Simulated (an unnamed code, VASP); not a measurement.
# Mo: VASP beside the unnamed code

```
Mo
1.0
     2.73706    0.00000    0.00000
     0.00000    4.46961    0.00000
     0.00000    0.00000   21.12891
Mo
16
Direct
  0.00281 0.00000 0.00000
  0.34111 0.50000 0.06549
  0.66838 0.00000 0.12603
  0.00503 0.50000 0.18814
  0.33333 0.00000 0.25000
  0.66163 0.50000 0.31186
  0.99828 0.00000 0.37397
  0.32556 0.50000 0.43451
  0.66386 0.00000 0.50000
  0.32556 0.50000 0.56549
  0.99828 0.00000 0.62603
  0.66163 0.50000 0.68814
  0.33333 0.00000 0.75000
  0.00503 0.50000 0.81186
  0.66838 0.00000 0.87397
  0.34111 0.50000 0.93451
```

Alike in both runs: functional PBE; k mesh 9 × 5 × 2; occupations methfessel-paxton of order 1, width 0.1 eV; no spin polarisation.

The unnamed code relaxed the structure, and its values are those at the end. VASP's run is a single point on that final structure, the one shown.

```csv
,VASP,unnamed code
version,VASP 6.6.1,unnamed code
potentials or method,"VASP PAW PBE potentials, release 64 (Mo_sv), cutoff 400 eV","scalar-relativistic, plane waves, PAW"
valence electrons in the cell,224,224
```

```csv
,VASP,unnamed code,unnamed code less VASP
gap on the k mesh at the Fermi level (eV),none,none,-
rms of the force components (eV/Å),0.008,0.009,+0.0010
```

A gap of «none» marks a metal or a gap that the smearing closes. The functional is the same, so the differences come from potentials, cutoffs and numerics. The unnamed code's warnings: structure snapped to symmetry.

Time and hardware:

|  | VASP | unnamed code |
| --- | --- | --- |
| wall time | not given | 73 s |
| run on | 1 core | 4 threads |
| processor | Intel Xeon 8259CL | Intel Xeon Platinum 8259CL (Skylake/Cascade Lake) |
| launch command | `mpirun -np 1 vasp_std > vasp.out` | `dft run input.yaml --threads 4 --pin off --max-ram 10240MiB --backend cpu --events-out ev --progress --plain --runs-dir out` |

Each run was timed once on a shared host, so it is rough. The unnamed code's time covers its whole relaxation, of 4 steps. The unnamed code was a development build. These times show the scale of the cost.
